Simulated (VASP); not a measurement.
# InSbH2 in VASP: notebook, part 2 of 2

VASP 6.6.1. The steps go on from the part before.

### 3 Single point, PBE+D3(BJ)

Input file INCAR:

```
  ALGO = Normal
  DIPOL = 0.5 0.5 0.313
  EDIFF = 1E-6
  ENCUT = 400
  GGA = PE
  GGA_COMPAT = F
  IDIPOL = 3
  ISIF = 2
  ISMEAR = 0
  IVDW = 12
  LASPH = T
  LCHARG = F
  LDIPOL = T
  LREAL = F
  LWAVE = F
  NBANDS = 18
  NELM = 120
  NELMDL = -8
  PREC = Accurate
  SIGMA = 0.05
```

Input file KPOINTS:

```
k-points
0
Gamma
  6 6 1
```

Input file POSCAR:

```
InSbH2
1.0
    4.6453219063      0.0000000000      0.0000000000
   -2.3226609532      4.0229667796      0.0000000000
    0.0000000000      0.0000000000     18.7745581424
In Sb H
1 1 2
Direct
    0.3333333333      0.6666666667      0.2543100139
    0.6666666667      0.3333333333      0.2130542817
    0.1467822213      0.5733914298      0.3927952970
   -0.1467822213      0.4266085702      0.3927952970
```

Potentials or basis: VASP PAW PBE potentials, release 64 (In_d, Sb, H).

The run is started by

```sh
> cat potpaw_PBE.64/In_d/POTCAR potpaw_PBE.64/Sb/POTCAR potpaw_PBE.64/H/POTCAR > POTCAR
> mpirun -np 1 vasp_std > vasp.out
```

OUTCAR:

```text
EDIFF = 1E-6
   ENCUT = 400
   GGA = PE
   ISIF = 2
   ISMEAR = 0
   IVDW = 12
   LASPH = T
   LREAL = F
   NELM = 120
   NELMDL = -8
   PREC = Accurate
 IVDW          = 12

 ion  position               nearest neighbor table
   1  0.333  0.667  0.254-   2 2.79   2 2.79   2 2.79
   2  0.667  0.333  0.213-   1 2.79   1 2.79   1 2.79
   3  0.147  0.573  0.393-
   4  0.853  0.427  0.393-

  LATTYP: Found a hexagonal cell.
 ALAT       =     4.6453219063
 C/A-ratio  =     4.0416054089

  Lattice vectors:

 A1 = (   4.6453219063,   0.0000000000,   0.0000000000)
 A2 = (  -2.3226609532,   4.0229667796,   0.0000000000)
 A3 = (   0.0000000000,   0.0000000000,  18.7745581424)

Analysis of symmetry for initial positions (statically):
=====================================================================
 Subroutine PRICEL returns:
 Original cell was already a primitive cell.

 Routine SETGRP: Setting up the symmetry group for a
 hexagonal supercell.

 Subroutine GETGRP returns: Found  2 space group operations
 (whereof  2 operations were pure point group operations)
[... 165 lines left out ...]
 Fermi energy:        -2.5380887229

 k-point     1 :       0.0000    0.0000    0.0000
  band No.  band energies     occupation
      1     -17.0554      2.00000
      2     -16.9918      2.00000
      3     -16.9838      2.00000
      4     -16.9166      2.00000
      5     -16.9068      2.00000
      6     -12.1363      2.00000
[... 250 lines left out ...]
      5     -16.8884      2.00000
      6     -10.8162      2.00000
[... 10 lines left out ...]
     17       4.0519      0.00000
     18       4.1823      0.00000

------------------------ aborting loop because EDIFF is reached ----------------------------------------

 vacuum level on the upper side and lower side of the slab       (xc-potential included)        -0.436         0.253

 Edisp (eV)   -0.38730

 E8    (eV) :    -0.1769

  FORCE on cell =-STRESS in cart. coord.  units (eV):
  Direction    XX          YY          ZZ          XY          YZ          ZX
  --------------------------------------------------------------------------------------
  -------------------------------------------------------------------------------------
  Total      -4.00899    -1.52616     0.34588    -2.15020     0.22432     0.38853
  in kB     -18.30685    -6.96913     1.57946    -9.81876     1.02433     1.77419
  external pressure =       -7.90 kB  Pullay stress =        0.00 kB

 VOLUME and BASIS-vectors are now :
 -----------------------------------------------------------------------------
  energy-cutoff  :      400.00
  volume of cell :      350.86
      direct lattice vectors                 reciprocal lattice vectors
     4.645321906  0.000000000  0.000000000     0.215270334  0.124286385  0.000000000
    -2.322660953  4.022966780  0.000000000     0.000000000  0.248572771  0.000000000
     0.000000000  0.000000000 18.774558142     0.000000000  0.000000000  0.053263570

 POSITION                                       TOTAL-FORCE (eV/Angst)
 -----------------------------------------------------------------------------------
     -0.00000      2.68198      4.77456         0.061370      0.035432     -0.003324
      2.32266      1.34099      4.00000        -0.162654     -0.093909     -0.131142
     -0.64994      2.30673      7.37456        -3.752987     -2.166788      0.147132
      2.97260      1.71623      7.37456         3.854272      2.225265     -0.012666
 -----------------------------------------------------------------------------------
    total drift:                               -0.000283     -0.000172     -0.000343

  FREE ENERGIE OF THE ION-ELECTRON SYSTEM (eV)
  ---------------------------------------------------
  free  energy   TOTEN  =       -11.7861955136 eV

  energy  without entropy=      -11.7861955136  energy(sigma->0) =      -11.78619551

 vacuum level on the upper side and lower side of the slab         1.630         2.305
```

It took 96 s on 1 thread of Intel Xeon 8481C, shared host; peak memory 0.35 GiB.

Results:

```yaml
Free_energy: -11.7862 eV
Largest_force: 4.451 eV/Å
Band_gap_on_the_k_mesh: 0.67 eV
Dispersion_energy_per_atom: -0.097 eV
```

Forces on the atoms (eV/Å):
```
In   0.061  0.035 -0.003
Sb  -0.163 -0.094 -0.131
H   -3.753 -2.167  0.147
H    3.854  2.225 -0.013
```

Caveat: spin-orbit coupling is left out, which moves the levels of the heavy elements.
